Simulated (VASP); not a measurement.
A run of VASP 6.6.1 is set up as follows.

File INCAR:

```
  PREC = Accurate
  ENCUT = 520
  EDIFF = 1E-7
  ISMEAR = 0
  SIGMA = 0.05
  LREAL = False
  LASPH = True
  NELM = 80
  ALGO = Normal
  ISIF = 2
  LWAVE = False
  LCHARG = True
  GGA = PE
  LELF = True
  LVHAR = True
  NBANDS = 46
```

The input KPOINTS:

```
Automatic mesh
0
Gamma
  10 10 3
```

File POSCAR:

```
GaN
1.0
   -3.2184289111      0.0000000000      0.0000000000
   -1.6092144555     -2.7872411973      0.0000000000
    0.0000000000      0.0000000000     11.9860608832
Ga N
4 4
Direct
    0.3333333333      0.3333333333      0.1363162124
    0.3333333333      0.3333333333      0.5737435284
    0.6666666667      0.6666666667      0.7924571864
    0.6666666667      0.6666666667      0.3550298704
    0.3333333333      0.3333333333      0.7385384196
    0.3333333333      0.3333333333      0.3011111036
    0.6666666667      0.6666666667      0.0823974456
    0.6666666667      0.6666666667      0.5198247616
```

Potentials or basis: VASP PAW PBE potentials, release 64 (Ga_d, N).

Run with:

```console
$ cat potpaw_PBE.64/Ga_d/POTCAR potpaw_PBE.64/N/POTCAR > POTCAR
$ mpirun -np 1 vasp_std > vasp.out
```

Question: Estimate the band gap on the k mesh.

Answer: Zero (band 36 reaches 4.98 eV, above the bottom of band 37 at 4.84 eV).

Question: Predict the pressure.

Answer: -1.8 GPa.

Question: Predict the largest force.

Answer: 2.029 eV/Å.

Stress tensor (GPa, compression positive):
```
-0.64  0.00  0.00
 0.00 -0.64  0.00
 0.00  0.00 -4.10
```

Caveat: forces of over 1 eV/Å act on the atoms, so gaps and moduli don't describe the material at rest.

The PBE single point behind this (8 atoms in its input) needed 2.7 min on one MPI rank of Intel Xeon 6975P-C (Granite Rapids). The host was shared with other jobs, which can slow a run.
